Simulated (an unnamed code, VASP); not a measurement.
## One calculation of BN, two programs

Contents of POSCAR:

```
BN
1.0
    0.0000000000      1.8048254650      1.7326324464
    1.8048254650      0.0000000000      1.7326324464
    1.8048254650      1.8048254650      0.0000000000
B N
1 1
Direct
    0.0000000000      0.0000000000      0.0000000000
    0.2500000000      0.2500000000      0.2500000000
```

File INCAR.step1:

```
PREC = Accurate
ENCUT = 1460
ISMEAR = 0
SIGMA = 0.01
LREAL = F
LASPH = T
NELM = 120
NBANDS = 11
GGA = PE
ALGO = Normal
EDIFF = 1E-5
LWAVE = T
LCHARG = F
GGA_COMPAT = F
```

Contents of INCAR.step2:

```
PREC = Accurate
ENCUT = 1460
EDIFF = 1E-6
ISMEAR = 0
SIGMA = 0.01
LREAL = F
LASPH = T
NELM = 120
ALGO = Normal
ISIF = 2
LWAVE = F
LCHARG = F
METAGGA = R2SCAN
LMIXTAU = T
NBANDS = 11
ISTART = 1
GGA_COMPAT = F
```

KPOINTS

```
Automatic mesh
0
Gamma
  12 12 12
```

Input for the unnamed code:

```yaml
crystal:
  lattice:
    - [0.0, 1.804825465, 1.7326324464]
    - [1.804825465, 0.0, 1.7326324464]
    - [1.804825465, 1.804825465, 0.0]
  atoms:
    - { symbol: B, position: [0.0, 0.0, 0.0] }
    - { symbol: "N", position: [0.25, 0.25, 0.25] }
kpoints:
  mp_grid: { grid: [12, 12, 12] }
  band_path:
    path:
      - [0.0, 0.0, 0.0]
      - [-0.5, -0.5, 0.0]
      - [-0.375, -0.375, 0.25]
      - [-0.375, 0.0, 0.375]
      - [0.0, 0.0, 0.5]
      - [-0.5, -0.25, 0.25]
    npoints: 1
hamiltonian:
  xc: r2scan
scf:
  occupations: { method: fixed }
  n_extra_bands: 4
output:
  forces: true
  stress: true
  eigenvalues: true
```

Change from the starting cell: uniaxial_z strain -4.0%.

Alike in both runs: task single point; functional r2SCAN; k mesh 12 × 12 × 12; no spin polarisation.

```csv
,VASP,unnamed code
version,VASP 6.6.1,unnamed code
potentials or method,"VASP PAW PBE potentials, release 64 (B_h, N_h)","plane waves, PAW"
plane-wave cutoff (eV),1460,500
occupations,"gaussian, width 0.01 eV",fixed
valence electrons in the cell,8,8
```

```csv
,VASP,unnamed code,unnamed code less VASP
gap on the k mesh at the Fermi level (eV),4.30,4.30,+0.006
pressure (GPa),16.7,17.2,+0.53
"traceless stress, the component that is largest in VASP (GPa)",17.30,17.24,-0.054
```

VASP's potentials were made for PBE, not for r2SCAN.

Run times:

- unnamed code: 2 s of wall time on 2 threads of an AMD EPYC 7R13 (Zen 3), started by `dft run input.yaml --threads 2 --pin off --max-ram 29491MiB --backend cpu --events-out ev --progress --plain --runs-dir out`.

Each run was timed once on a host shared with other jobs, which can slow it. A run may also have computed things that aren't shown. The unnamed code was a development build. These times show the scale of the cost.
